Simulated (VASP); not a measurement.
Write the native input for VASP 6.6.1 that does the following.

```
Task                   : single point
Functional             : PBE
Potentials or basis    : VASP PAW PBE potentials, release 64 (Zr_sv, O)
Cutoff                 : 600 eV
k mesh                 : 8 × 8 × 8
Occupations            : gaussian, width 0.05 eV
Spin                   : no spin polarisation
Dipole correction      : no
Further INCAR settings : ALGO = Normal; EDIFF = 1e-06; NBANDS = 33
```

The structure of ZrO2 lies in POSCAR:

```
ZrO2
1.0
   -1.9348344134      2.0154525140      5.5692378899
    1.9348344134     -2.0154525140      5.5692378899
    1.9348344134      2.0154525140     -5.5692378899
Zr O
2 4
Direct
    0.0000000000      0.0000000000      0.0000000000
    0.7500000000      0.2500000000      0.5000000000
    0.7988244915      0.7988244915      0.0000000000
    0.2011755085      0.2011755085      0.0000000000
    0.9511755085      0.4511755085      0.5000000000
    0.5488244915      0.0488244915      0.5000000000
```

This cell differs from its parent crystal: normal strain along x -0.0400, normal strain along z +0.0350.

These files were run (other wordings do the same):

INCAR

```
ALGO = Normal ; EDIFF = 1E-6
ENCUT = 600 ; GGA = PE
GGA_COMPAT = False ; ISIF = 2
ISMEAR = 0 ; LASPH = True
LCHARG = False ; LREAL = False
LWAVE = False ; NBANDS = 33
NELM = 120 ; PREC = Accurate
SIGMA = 0.05
```

KPOINTS

```
k-points
0
Gamma
  8 8 8
```

Potentials or basis: VASP PAW PBE potentials, release 64 (Zr_sv, O).

Run with:

```console
$ cat potpaw_PBE.64/Zr_sv/POTCAR potpaw_PBE.64/O/POTCAR > POTCAR
$ mpirun -np 1 vasp_std > vasp.out
```

It gave:

```yaml
Pressure: 2.1 GPa
Largest_force: 1.108 eV/Å
Band_gap_on_the_k_mesh: 4.06 eV (least direct gap 4.15 eV)
```

Caveat: the cell differs from its parent crystal (normal strain along x -0.0400, normal strain along z +0.0350); the stress differs along the axes, from -5 to 14 GPa; forces of over 1 eV/Å act on the atoms, so gaps and moduli don't describe the material at rest.

Run time: 9.7 min on 1 thread of Oxide Virtual Turin-like Processor, on a shared host, peak memory 0.48 GiB.
